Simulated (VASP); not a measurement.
A run of VASP 6.6.1:

The input POSCAR:

```
TiSe
1.0
    0.0000000000      3.5563830000      0.0000000000
    4.0559070000     -1.7781910000      0.0000000000
    1.6788590000      0.0000000000     -5.8433410000
Se Ti
2 2
Direct
    0.1620000000      0.3240000000      0.2680000000
    0.8380000000      0.6760000000      0.7320000000
    0.5000000000      0.0000000000      0.5000000000
    0.0000000000      0.0000000000      0.0000000000
```

Contents of INCAR.step1:

```
ALGO = Normal
EDIFF = 1E-6
ENCUT = 400
GGA = PE
GGA_COMPAT = False
ISIF = 2
ISMEAR = -1
LASPH = True
LCHARG = True
LMAXMIX = 4
LORBIT = 11
LREAL = False
LWAVE = False
NBANDS = 26
NEDOS = 2001
NELM = 120
PREC = Accurate
SIGMA = 0.1
```

The input KPOINTS.step1:

```
k-points
0
Gamma
  9 9 5
```

The input INCAR.step2:

```
ALGO = Normal
EDIFF = 1E-6
ENCUT = 400
GGA = PE
GGA_COMPAT = False
ICHARG = 11
ISIF = 2
ISMEAR = -5
LASPH = True
LCHARG = False
LMAXMIX = 4
LORBIT = 10
LREAL = False
LWAVE = False
NBANDS = 26
NEDOS = 1001
NELM = 120
PREC = Accurate
SIGMA = 0.1
```

File KPOINTS.step2:

```
k-points
0
Gamma
  14 14 8
```

Potentials or basis: VASP PAW PBE potentials, release 64 (Se, Ti_sv).

The run is started by

```bash
$ cat potpaw_PBE.64/Se/POTCAR potpaw_PBE.64/Ti_sv/POTCAR > POTCAR
$ cp INCAR.step1 INCAR
$ cp KPOINTS.step1 KPOINTS
$ mpirun -np 1 vasp_std > vasp.out
$ cp INCAR.step2 INCAR
$ cp KPOINTS.step2 KPOINTS
$ mpirun -np 1 vasp_std > vasp.out
```

Hardware: 1 thread of Oxide Virtual Turin-like Processor, with other jobs on the host.

Question: How long does it take, and how much memory?

Answer: Run time: 10 min on 1 thread of Oxide Virtual Turin-like Processor (shared host), peak memory 0.57 GiB. Counts: k points 429.
